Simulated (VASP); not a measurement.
Set up this calculation in VASP 6.6.1, as the native input.

* Task: relaxation of cell and atoms
* Functional: PBE
* Potentials or basis: VASP PAW PBE potentials, release 64 (Si, C)
* Cutoff: 600 eV
* k mesh: 16 × 16 × 8
* Occupations: gaussian, width 0.1 eV
* Spin: no spin polarisation
* Dipole correction: no
* Further INCAR settings: ALGO = Normal; EDIFF = 1e-06; IBRION = 2; EDIFFG = -0.01; NSW = 100; ISIF = 3

The structure of Si3C lies in POSCAR:

```
Si3C
1.0
    2.7505193354      0.0000000000      0.0000000000
    0.0000000000      2.7505193354      0.0000000000
    0.0000000000      0.0000000000      6.1513006523
Si C
3 1
Direct
    0.0000000000      0.0000000000      0.0000000000
    0.5000000000      0.5000000000      0.3087788653
    0.5000000000      0.5000000000      0.6912211347
    0.0000000000      0.0000000000      0.5000000000
```

These files were run (other wordings do the same):

INCAR

```
PREC = Accurate ; ENCUT = 600
EDIFF = 1E-6 ; ISMEAR = 0
SIGMA = 0.1 ; LREAL = F
LASPH = T ; NELM = 100
ALGO = Normal ; ISIF = 3
LWAVE = F ; LCHARG = F
GGA = PE ; IBRION = 2
NSW = 100 ; EDIFFG = -0.01
```

KPOINTS

```
Automatic mesh
0
Gamma
  16 16 8
```

Potentials or basis: VASP PAW PBE potentials, release 64 (Si, C).

The run is started by

```sh
$ cat potpaw_PBE.64/Si/POTCAR potpaw_PBE.64/C/POTCAR > POTCAR
$ mpirun -np 1 vasp_std > vasp.out
```

It gave:

| Property | Result |
| --- | --- |
| Relaxed volume | 11.62 Å³/atom |
| Relaxed cell | a = 2.746 Å, b = 2.746 Å, c = 6.164 Å, α = 90.00°, β = 90.00°, γ = 90.00° |
| Space group after relaxing (to 0.1 Å) | P4/mmm (No. 123) |
| Energy gained by relaxing | 0.3 meV/atom |
| Ionic steps | 4 |
| Pressure after relaxing | 0.0 GPa |

Caveat: the highest band is partly filled, so the run has too few bands.

It took 91 s on 1 thread of Intel(R) Xeon(R) 6975P-C (Granite Rapids), on a shared host, peak memory 0.28 GiB.
